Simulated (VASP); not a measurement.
A run of VASP 6.6.1 is set up as follows.

The input INCAR:

```
ALGO = Normal ; EDIFF = 1E-6
ENCUT = 520 ; GGA = PE
ISIF = 2 ; ISMEAR = 0
LASPH = True ; LCHARG = True
LELF = True ; LREAL = False
LVHAR = True ; LWAVE = False
NBANDS = 13 ; NELM = 100
PREC = Accurate ; SIGMA = 0.1
```

File KPOINTS:

```
k-points
0
Gamma
  14 14 14
```

Contents of POSCAR:

```
LaH
1.0
    0.0000000000      2.6323522769      2.6323522769
    2.6323522769      0.0000000000      2.6323522769
    2.6323522769      2.6323522769      0.0000000000
La H
1 1
Direct
    0.0000000000      0.0000000000      0.0000000000
    0.5000000000      0.5000000000      0.5000000000
```

Potentials or basis: VASP PAW PBE potentials, release 64 (La, H).

Run with:

```bash
$ cat potpaw_PBE.64/La/POTCAR potpaw_PBE.64/H/POTCAR > POTCAR
$ mpirun -np 1 vasp_std > vasp.out
```

Q: Estimate the pressure.

A: -0.1 GPa.

Q: Predict the band gap on the k mesh.

A: Zero (bands 6 and 7 overlap by 1.37 eV).

Caveat: spin-orbit coupling is left out, which moves the levels of the heavy elements.

Cost: a run of the PBE single point behind this (2 atoms in its input) took 25 s on one MPI rank of Intel Xeon 6975P-C (Granite Rapids). The host was shared, so the time is rough.
